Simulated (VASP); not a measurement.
Y2CdO4, 7 atoms in the cell. The structure is tetragonal, space group I4/mmm (No. 139). The conventional cell has a = 5.678 Å, b = 5.678 Å, c = 6.057 Å, α = 90.00°, β = 90.00°, γ = 90.00°. Within 3.3 Å of Y (site symmetry -4m2) lie 8 O at 2.52 Å and 2 Y at 3.03 Å and 4 Cd at 3.22 Å. Within 2.8 Å of Cd (site symmetry 4/mmm) lie 4 O at 2.11 Å. Within 2.8 Å of O (site symmetry m2m) lie 1 Cd at 2.11 Å and 4 Y at 2.52 Å and 2 O at 2.69 Å. The cell was generated, and may not be a known phase.

| Item | Value |
| --- | --- |
| Program | VASP 6.6.1 |
| Task | single point |
| Functional | PBE |
| Potentials or basis | VASP PAW PBE potentials, release 64 (Y_sv, Cd, O) |
| Cutoff | 600 eV |
| k mesh | 3 × 3 × 3 |
| Occupations | gaussian, width 0.15 eV |
| Spin | no spin polarisation |
| Dipole correction | no |
| Further INCAR settings | ALGO = Normal; EDIFF = 1e-06; NBANDS = 38 |

Potentials or basis: VASP PAW PBE potentials, release 64 (Y_sv, Cd, O).

The run is started by

```bash
$ cat potpaw_PBE.64/Y_sv/POTCAR potpaw_PBE.64/Cd/POTCAR potpaw_PBE.64/O/POTCAR > POTCAR
$ mpirun -np 1 vasp_std > vasp.out
```

Hardware: 1 thread of Intel Xeon 8481C, with other jobs on the host.

Task: How long does it take, and how much memory?

Result: It took 66 s on 1 thread of Intel Xeon 8481C, on a shared host, peak memory 0.27 GiB. Counts: scf iterations 16, k points 6.
